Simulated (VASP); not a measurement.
AlRu:

```
Al Ru
1.0
     3.14118    0.00000    0.00000
     0.00000    3.14118    0.00000
     0.00000    0.00000    2.84202
Al Ru
1 1
Cartesian
  0.0000 0.0000 0.0000
  1.5706 1.5706 1.4210
```

Base run:

| Quantity | Value |
| --- | --- |
| Program | VASP 6.6.1 |
| Functional | PBEsol |
| Dispersion | D4 |
| Potentials or basis | VASP PAW PBE potentials, release 64 (Al, Ru_pv) |
| Cutoff | 520 eV |
| k mesh | 16 × 16 × 16 |
| Occupations | gaussian, width 0.15 eV |
| Spin | no spin polarisation |

Its results: band gap on the k mesh zero (an odd number of electrons rules out a gap without spin polarisation); pressure -13.4 GPa.

Problem. The run is repeated on the same cell with these changes: dispersion from D4 to none. What comes out?

Solution. Band gap on the k mesh zero (an odd number of electrons rules out a gap without spin polarisation); pressure -10.6 GPa.

Dispersion adds attraction, which lowers the pressure at fixed volume and, as a term added to the energy, leaves the levels alone.

Caveats: the PAW data sets were made with another functional, which shifts forces and pressure a little; the stress differs along the axes, from -19 to -2 GPa (at least some runs); the stress differs along the axes, from -16 to 1 GPa (at least some runs).

Wall times with 2 atoms in the input: PBEsol single point, 89 s; PBEsol+D4 single point, 96 s. They ran on one MPI rank of Intel Xeon 6975P-C (Granite Rapids). Launch command: `mpirun -np 1 vasp_std > vasp.out`. The times give a sense of scale, and aren't a controlled comparison. The hosts were shared with other jobs.
